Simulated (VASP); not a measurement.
Input of a VASP 6.6.1 run:

INCAR

```
  PREC = Accurate
  ENCUT = 600
  EDIFF = 1E-7
  ISMEAR = 0
  SIGMA = 0.01
  LREAL = False
  LASPH = True
  NELM = 200
  ALGO = Normal
  ISIF = 3
  LWAVE = False
  LCHARG = False
  GGA = PE
  IBRION = 2
  NSW = 80
  EDIFFG = -0.05
  GGA_COMPAT = False
  NELMIN = 4
  LMAXMIX = 6
```

File KPOINTS:

```
Automatic mesh
0
Gamma
  6 6 4
```

The input POSCAR:

```
La2O3
1.0
    3.9307780000      0.0000000000      0.0000000000
   -1.9653890000      3.4041536046      0.0000000000
    0.0000000000      0.0000000000      6.1119540000
La O
2 3
Direct
    0.6666666667      0.3333333333      0.7537640000
    0.3333333333      0.6666666667      0.2462360000
    0.6666666667      0.3333333333      0.3541090000
    0.3333333333      0.6666666667      0.6458910000
    0.0000000000      0.0000000000      0.0000000000
```

Potentials or basis: VASP PAW PBE potentials, release 64 (La, O).

Launch:

```sh
$ cat potpaw_PBE.64/La/POTCAR potpaw_PBE.64/O/POTCAR > POTCAR
$ mpirun -np 1 vasp_std > vasp.out
```

Question: Estimate the relaxed cell.

Answer: a = 3.943 Å, b = 3.943 Å, c = 6.153 Å, α = 90.00°, β = 90.00°, γ = 120.00°.

Question: Predict the band gap on the k mesh.

Answer: 3.85 eV (least direct gap 3.98 eV).

Forces on the atoms (eV/Å):
```
La   0.000  0.000 -0.018
La   0.000  0.000  0.018
O    0.000  0.000  0.010
O    0.000  0.000 -0.010
O    0.000  0.000  0.000
```

Caveat: spin-orbit coupling is left out, which moves the levels of the heavy elements. A k mesh can miss the band edges.

The PBE cell relaxation behind this (5 atoms in its input) took 7 min on one MPI rank of Intel Xeon 8481C. The host was shared, so the time is rough.
